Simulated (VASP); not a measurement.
CrCu2O4: single point with PBE

Crystal: CrCu2O4.

```
Cr Cu O
1.0
     0.00000    4.16570    4.16570
     4.16570    0.00000    4.16570
     4.16570    4.16570    0.00000
Cr Cu O
2 4 8
Direct
  0.37500 0.37500 0.37500
  0.62500 0.62500 0.62500
  0.00000 0.00000 0.50000
  0.00000 0.50000 0.00000
  0.00000 0.00000 0.00000
  0.50000 0.00000 0.00000
  0.23860 0.23850 0.23850
  0.21560 0.76150 0.76140
  0.23850 0.23860 0.78440
  0.76150 0.21560 0.76150
  0.78440 0.23850 0.23850
  0.76150 0.76140 0.76150
  0.23850 0.78440 0.23860
  0.76140 0.76150 0.21560
```

```json
{"Program": "VASP 6.6.1", "Task": "single point", "Functional": "PBE", "Potentials or basis": "VASP PAW PBE potentials, release 64 (Cr_pv, Cu, O)", "Cutoff": "600 eV", "k mesh": "5 × 5 × 5", "Occupations": "fermi-dirac, width 0.0407 eV", "Spin": "no spin polarisation"}
```

| Quantity | Value |
| --- | --- |
| Pressure | -3.6 GPa |
| Largest force | 3.934 eV/Å |
| Band gap on the k mesh | zero (bands 58 and 59 overlap by 0.26 eV) |

Forces in eV/Å, atoms in the order of the input:
```
Cr   0.000  0.000  0.000
Cr   0.000  0.000  0.000
Cu   0.002 -0.002  0.000
Cu   0.002  0.002  0.000
Cu  -0.002  0.002  0.000
Cu  -0.002 -0.002  0.000
O    2.274  2.269  2.270
O   -2.269  2.274  2.270
O   -2.274 -2.269  2.270
O    2.269 -2.274  2.270
O    2.274 -2.269 -2.270
O   -2.269 -2.274 -2.270
O   -2.274  2.269 -2.270
O    2.269  2.274 -2.270
```

Levels at points of the mesh, in eV from the Fermi level:
| k point | band 56 | band 57 | band 58 | band 59 | band 60 | band 61 |
| --- | --- | --- | --- | --- | --- | --- |
| (0.00, 0.00, 0.00) | -0.12 | -0.12 | 0.22 | 0.22 | 0.22 | 1.03 |

Wall time 7.2 min on 1 thread of Intel(R) Xeon(R) Processor (Emerald Rapids) (shared host), peak memory 0.42 GiB.

Caveat: the cell stands under tension; the run has no spin polarisation; semilocal functionals often make such compounds metallic where correlation or magnetic order opens a gap, which also shifts bond lengths; forces of over 1 eV/Å act on the atoms, so gaps and moduli don't describe the material at rest. Spin polarisation is off, so any magnetic state and its effect on volume and gap are missing.
